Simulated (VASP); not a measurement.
# AgB4 (P6/mmm) in VASP: a series of runs, part 2 of 2

VASP 6.6.1. Earlier steps stand in the parts before.

## 4. Single point, PBE+D3(BJ)

This run uses another cell than the first one, of 9.07 Å³/atom.

File INCAR:

```
SYSTEM = AgB4
ALGO     = Normal         ! electronic algorithm
EDIFF    = 1E-6           ! SCF threshold, eV
ENCUT    = 500            ! plane-wave cutoff, eV
GGA      = PE             ! functional
GGA_COMPAT= .False.      
ISIF     = 2              ! what is computed and relaxed
ISMEAR   = -5             ! smearing method
IVDW     = 12             ! dispersion correction
LASPH    = .True.         ! aspherical terms in the spheres
LCHARG   = .True.         ! write CHGCAR
LELF     = .True.         ! ELF
LREAL    = .False.        ! projectors in reciprocal space
LVHAR    = .True.       
LWAVE    = .False.        ! write WAVECAR
NBANDS   = 20             ! bands
NELM     = 120            ! most SCF steps
PREC     = Accurate       ! precision mode
SIGMA    = 0.1            ! smearing width, eV
```

File KPOINTS:

```
k-points
0
Gamma
  15 15 8
  0 0 0
```

File POSCAR:

```
AgB4
1.0
    3.0321344876      0.0000000000      0.0000000000
   -1.5160672438      2.6259054939      0.0000000000
    0.0000000000      0.0000000000      5.6987359609
Ag B
1 4
Direct
    0.0000000000      0.0000000000      0.0000000000
    0.3333333333      0.6666666667      0.6649505202
    0.6666666667      0.3333333333      0.6649505202
    0.3333333333      0.6666666667      0.3350494798
    0.6666666667      0.3333333333      0.3350494798
```

Potentials or basis: VASP PAW PBE potentials, release 64 (Ag, B).

The run is started by

```bash
> cat potpaw_PBE.64/Ag/POTCAR potpaw_PBE.64/B/POTCAR > POTCAR
> mpirun -np 1 vasp_std > vasp.out
```

OUTCAR:

```text
SYSTEM = AgB4
   EDIFF = 1E-6
   ENCUT = 500
   GGA = PE
   ISIF = 2
   ISMEAR = -5
   IVDW = 12
   LASPH = .True.
   LREAL = .False.
   NELM = 120
   PREC = Accurate
 IVDW          = 12

 ion  position               nearest neighbor table
   1  0.000  0.000  0.000-   2 2.59   3 2.59   4 2.59   5 2.59   2 2.59   4 2.59   3 2.59   5 2.59
                             3 2.59   5 2.59   2 2.59   4 2.59
   2  0.333  0.667  0.665-   3 1.75   3 1.75   3 1.75   4 1.88   1 2.59   1 2.59   1 2.59
   3  0.667  0.333  0.665-   2 1.75   2 1.75   2 1.75   5 1.88   1 2.59   1 2.59   1 2.59
   4  0.333  0.667  0.335-   5 1.75   5 1.75   5 1.75   2 1.88   1 2.59   1 2.59   1 2.59
   5  0.667  0.333  0.335-   4 1.75   4 1.75   4 1.75   3 1.88   1 2.59   1 2.59   1 2.59

  LATTYP: Found a hexagonal cell.
 ALAT       =     3.0321344876
 C/A-ratio  =     1.8794469652

  Lattice vectors:

 A1 = (   3.0321344876,   0.0000000000,   0.0000000000)
 A2 = (  -1.5160672438,   2.6259054939,   0.0000000000)
 A3 = (   0.0000000000,   0.0000000000,   5.6987359609)

Analysis of symmetry for initial positions (statically):
=====================================================================
 Subroutine PRICEL returns:
 Original cell was already a primitive cell.

 Routine SETGRP: Setting up the symmetry group for a
 hexagonal supercell.

 Subroutine GETGRP returns: Found 24 space group operations
 (whereof 24 operations were pure point group operations)
 out of a pool of 24 trial point group operations.

The static configuration has the point symmetry D_6h.

Analysis of symmetry for dynamics (positions and initial velocities):
=====================================================================
 Subroutine PRICEL returns:
 Original cell was already a primitive cell.

 Routine SETGRP: Setting up the symmetry group for a
 hexagonal supercell.

 Subroutine GETGRP returns: Found 24 space group operations
 (whereof 24 operations were pure point group operations)
 out of a pool of 24 trial point group operations.

The dynamic configuration has the point symmetry D_6h.

 Subroutine INISYM returns: Found 24 space group operations
 (whereof 24 operations are pure point group operations),
 and found     1 'primitive' translations

----------------------------------------------------------------------------------------

                                     Primitive cell

  volume of cell :      45.3739

  direct lattice vectors                    reciprocal lattice vectors
     3.032134488  0.000000000  0.000000000     0.329800675  0.190410508  0.000000000
    -1.516067244  2.625905494  0.000000000     0.000000000  0.380821017  0.000000000
     0.000000000  0.000000000  5.698735961     0.000000000  0.000000000  0.175477511

  length of vectors
     3.032134488  3.032134488  5.698735961     0.380821017  0.380821017  0.175477511

  position of ions in fractional coordinates (direct lattice)
     0.000000000  0.000000000  0.000000000
     0.333333333  0.666666667  0.664950520
     0.666666667  0.333333333  0.664950520
     0.333333333  0.666666667  0.335049480
     0.666666667  0.333333333  0.335049480

  ion indices of the primitive-cell ions
   primitive index   ion index
                 1           1
[... 34 lines left out ...]
            Coordinates               Weight
  0.000000  0.000000  0.000000      1.000000
  0.066667  0.000000  0.000000      6.000000
  0.133333  0.000000  0.000000      6.000000
  0.200000 -0.000000  0.000000      6.000000
  0.266667  0.000000  0.000000      6.000000
  0.333333 -0.000000  0.000000      6.000000
[... 16 lines left out ...]
  0.333333  0.200000  0.000000     12.000000
  0.400000  0.200000  0.000000      6.000000
 [... further k-points ...]
   k-points           NKPTS =    135   k-points in BZ     NKDIM =    135   number of bands    NBANDS=     20
   number of dos      NEDOS =    301   number of ions     NIONS =      5
   total plane-waves  NPLWV =  24192
   dimension x,y,z NGX =    24 NGY =   24 NGZ =   42
   dimension x,y,z NGXF=    48 NGYF=   48 NGZF=   84
   ions per type =               1   4
   NGX,Y,Z   is equivalent  to a cutoff of  13.16, 13.16, 12.25 a.u.
   NGXF,Y,Z  is equivalent  to a cutoff of  26.32, 26.32, 24.50 a.u.
 SYSTEM =  AgB4
   PREC   = accura    normal or accurate (medium, high low for compatibility)
   ISTART =      0    job   : 0-new  1-cont  2-samecut
   ICHARG =      2    charge: 1-file 2-atom 10-const
   ISPIN  =      1    spin polarized calculation?
   LNONCOLLINEAR =      F non collinear calculations
   LSORBIT =      F    spin-orbit coupling
   LASPH  =      T    aspherical Exc in radial PAW
   ENCUT  =  500.0 eV  36.75 Ry    6.06 a.u.   5.53  5.53 10.39*2*pi/ulx,y,z
   NELM   =    120;   NELMIN=  2; NELMDL= -5     # of ELM steps
   EDIFF  = 0.1E-05   stopping-criterion for ELM
   LREAL  =      F    real-space projection
   EDIFFG = 0.1E-04   stopping-criterion for IOM
   NSW    =      0    number of steps for IOM
   IBRION =     -1    ionic relax: 0-MD 1-quasi-New 2-CG
   NFREE  =      0    steps in history (QN), initial steepest desc. (CG)
   ISIF   =      2    stress and relaxation
   ISYM   =      2    0-nonsym 1-usesym 2-fastsym
   POTIM  = 0.5000    time-step for ionic-motion
   TEBEG  =    0.0;   TEEND  =   0.0 temperature during run
   PSTRESS=    0.0 pullay stress
   NELECT =      23.0000    total number of electrons
   NUPDOWN=      -1.0000    fix difference up-down
   EMIN   =  10.00;   EMAX   =-10.00  energy-range for DOS
   EFERMI =   0.00;   METHOD = LEGACY
   ISMEAR =    -5;   SIGMA  =   0.10  broadening in eV -4-tet -1-fermi 0-gaus
   EFERMI_NEDOS =   21; number of points for ismear=-14 and -15
   IALGO  =     38    algorithm
   IMIX   =      4    mixing-type and parameters
     AMIX     =   0.40;   BMIX     =  1.00
     AMIX_MAG =   1.60;   BMIX_MAG =  1.00
  volume/ion in A,a.u.               =       9.07        61.24
  Fermi-wavevector in a.u.,A,eV,Ry     =   1.305315  2.466688 23.182258  1.703848
  Thomas-Fermi vector in A             =   2.436193
   LORBIT       =      0    0 simple, 1 ext, 2 COOP (PROOUT), +10 PAW based schemes
   GGA     = PE    functional components
   LHFCALC =     F    Hartree Fock is set to
   AEXX    =    0.0000 exact exchange contribution
   IVDW    =    12    specifies the selected vdW correction
   LEPSILON=     F    determine dielectric tensor
   LRPA    =     F    only Hartree local field effects (RPA)
 non-spin polarized calculation
 Fermi weights with tetrahedron method with Bloechl corrections
  energy-cutoff  :      500.00
  volume of cell :       45.37
 maximum number of plane-waves:      1185
 NGX is ok and might be reduce to    24

 number of electron      22.9999998 magnetization

 Free energy of the ion-electron system (eV)
  ---------------------------------------------------
  ext. energy  EPLUGINS =         0.00000000
  ---------------------------------------------------
  free energy    TOTEN  =       -26.36726152 eV

  energy without entropy =      -26.36726152  energy(sigma->0) =      -26.36726152

 E-fermi :   7.4201     XC(G=0): -12.0541

 val. band max:        7.6137072904   @ k =   0.3333   0.3333   0.2500
 cond. band min:       7.3310994820   @ k =   0.4000   0.2000   0.0000
 fundamental gap:     -0.2826078084
 Fermi energy:         7.4201079325

 k-point     1 :       0.0000    0.0000    0.0000
  band No.  band energies     occupation
      1      -6.6359      2.00000
      2      -2.4890      2.00000
      3      -0.8249      2.00000
      4       1.8725      2.00000
      5       1.9808      2.00000
      6       1.9808      2.00000
[... 541 lines left out ...]
     19      17.9812      0.00000
     20      18.4042      0.00000

 [... further k-points ...]

------------------------ aborting loop because EDIFF is reached ----------------------------------------

 Edisp (eV)   -1.42677

 E8    (eV) :    -0.5315

  FORCE on cell =-STRESS in cart. coord.  units (eV):
  Direction    XX          YY          ZZ          XY          YZ          ZX
  --------------------------------------------------------------------------------------
  -------------------------------------------------------------------------------------
  Total       0.00432     0.00432    -0.05468    -0.00000    -0.00000     0.00000
  in kB       0.15254     0.15254    -1.93073    -0.00000    -0.00000     0.00000
  external pressure =       -0.54 kB  Pullay stress =        0.00 kB

 VOLUME and BASIS-vectors are now :
 -----------------------------------------------------------------------------
  energy-cutoff  :      500.00
  volume of cell :       45.37
      direct lattice vectors                 reciprocal lattice vectors
     3.032134488  0.000000000  0.000000000     0.329800675  0.190410508  0.000000000
    -1.516067244  2.625905494  0.000000000     0.000000000  0.380821017  0.000000000
     0.000000000  0.000000000  5.698735961     0.000000000  0.000000000  0.175477511

 POSITION                                       TOTAL-FORCE (eV/Angst)
 -----------------------------------------------------------------------------------
      0.00000      0.00000      0.00000         0.000000     -0.000000     -0.000000
     -0.00000      1.75060      3.78938         0.000000     -0.000000      0.015456
      1.51607      0.87530      3.78938         0.000000     -0.000000      0.015456
     -0.00000      1.75060      1.90936         0.000000     -0.000000     -0.015456
      1.51607      0.87530      1.90936        -0.000000      0.000000     -0.015456
 -----------------------------------------------------------------------------------
    total drift:                               -0.000000     -0.000000     -0.000000

  FREE ENERGIE OF THE ION-ELECTRON SYSTEM (eV)
  ---------------------------------------------------
  free  energy   TOTEN  =       -27.7940305714 eV

  energy  without entropy=      -27.7940305714  energy(sigma->0) =      -27.79403057
```

It took 84 s on 1 thread of Intel Xeon 8481C, shared host; peak memory 0.26 GiB.

What came out:

```yaml
Free_energy: -27.7940 eV
Pressure: -0.1 GPa
Largest_force: 0.015 eV/Å
Band_gap_on_the_k_mesh: zero (an odd number of electrons rules out a gap without spin polarisation)
Dispersion_energy_per_atom: -0.285 eV
```

Forces in eV/Å, atoms in the order of the input:
```
Ag   0.000  0.000  0.000
B    0.000  0.000  0.015
B    0.000  0.000  0.015
B    0.000  0.000 -0.015
B    0.000  0.000 -0.015
```

Stress tensor (GPa, compression positive):
```
 0.02  0.00  0.00
 0.00  0.02  0.00
 0.00  0.00 -0.19
```

Caveat: an odd number of electrons without spin polarisation forces a metal; a magnetic or distorted state may lie lower; tetrahedron occupations give inexact forces and stress in metals.

## 5. Single point, PBE+D3(BJ)

File INCAR:

```
PREC = Accurate
ENCUT = 500
EDIFF = 1E-6
ISMEAR = 0
SIGMA = 0.1
LREAL = F
LASPH = T
NELM = 120
ALGO = Normal
ISIF = 2
LWAVE = F
LCHARG = F
GGA = PE
IVDW = 12
NBANDS = 20
GGA_COMPAT = F
```

File KPOINTS:

```
Automatic mesh
0
Gamma
  6 6 4
```

File POSCAR:

```
AgB4
1.0
    3.0618852500      0.0000000000      0.0000000000
   -1.5309426200      2.6516704100      0.0000000000
    0.0000000000      0.0000000000      6.2206557400
Ag B
1 4
Direct
    0.0000000000      0.0000000000      0.0000000000
    0.3333333300      0.6666666700      0.7459547800
    0.6666666700      0.3333333300      0.7459547800
    0.3333333300      0.6666666700      0.2540452200
    0.6666666700      0.3333333300      0.2540452200
```

The run is started by

```bash
> cat potpaw_PBE.64/Ag/POTCAR potpaw_PBE.64/B/POTCAR > POTCAR
> mpirun -np 1 vasp_std > vasp.out
```

It took 19 s on 1 thread of Intel Xeon 8481C, shared host; peak memory 0.19 GiB.

It converged, with:

```
Free energy                : -26.1195 eV
Pressure                   : 8.7 GPa
Largest force              : 1.226 eV/Å
Band gap on the k mesh     : zero (an odd number of electrons rules out a gap without spin polarisation)
Dispersion energy per atom : -0.254 eV
```

Forces on the atoms (eV/Å):
```
Ag   0.000  0.000  0.000
B    0.000  0.000 -1.226
B    0.000  0.000 -1.226
B    0.000  0.000  1.226
B    0.000  0.000  1.226
```

Stress tensor (GPa, compression positive):
```
 0.88  0.00  0.00
 0.00  0.88  0.00
 0.00  0.00 24.48
```

Levels at points of the mesh, in eV from the Fermi level:
| k point | band 9 | band 10 | band 11 | band 12 | band 13 | band 14 |
| --- | --- | --- | --- | --- | --- | --- |
| (0.00, 0.00, 0.00) | -0.57 | 0.62 | 0.62 | 1.19 | 1.19 | 6.27 |
| (0.50, 0.00, 0.00) | -2.93 | -2.30 | -2.16 | 0.09 | 1.53 | 4.28 |
| (0.00, 0.00, 0.50) | -2.39 | 0.46 | 0.46 | 1.37 | 1.37 | 6.27 |
| (0.50, 0.00, 0.50) | -3.62 | -2.13 | -0.39 | -0.15 | 2.45 | 2.77 |

Caveat: the k points lie up to 0.39 Å⁻¹ apart, too coarse for converged energies and pressures of a metal; an odd number of electrons without spin polarisation forces a metal; a magnetic or distorted state may lie lower.

## 6. Overview

```tsv
task	cell	k mesh	smearing	gap on the mesh (eV)	pressure (GPa)	largest force (eV/Å)
relaxation of cell and atoms	relaxed from a = 3.062, b = 3.062, c = 6.221 Å, angles 90.0, 90.0, 120.0°, 5 atoms, atomic positions A	6 × 6 × 4	gaussian 0.1 eV	none	-0.5	0.03
single point	a = 3.032, b = 3.032, c = 5.699 Å, angles 90.0, 90.0, 120.0°, 5 atoms, atomic positions B	15 × 15 × 8	gaussian 0.1 eV	none	0.0	-
single point	a = 3.032, b = 3.032, c = 5.699 Å, angles 90.0, 90.0, 120.0°, 5 atoms, atomic positions B	15 × 15 × 8	tetrahedron	none	-0.1	0.02
single point	a = 3.062, b = 3.062, c = 6.221 Å, angles 90.0, 90.0, 120.0°, 5 atoms, atomic positions A	6 × 6 × 4	gaussian 0.1 eV	none	8.7	1.23
```

Alike in all rows: level PBE+D3(BJ); potentials or basis VASP PAW PBE potentials, release 64 (Ag, B); no spin polarisation; cutoff (eV) 500.

Caveats: some runs use coarse meshes; an odd number of electrons without spin polarisation forces a metal; a magnetic or distorted state may lie lower; tetrahedron occupations give inexact forces and stress in metals (at least some runs).

Total energies depend on the potentials used, so only differences within one code and one set of settings carry meaning.

The gap in the log of VASP goes by the Fermi energy; the results here count the filled bands.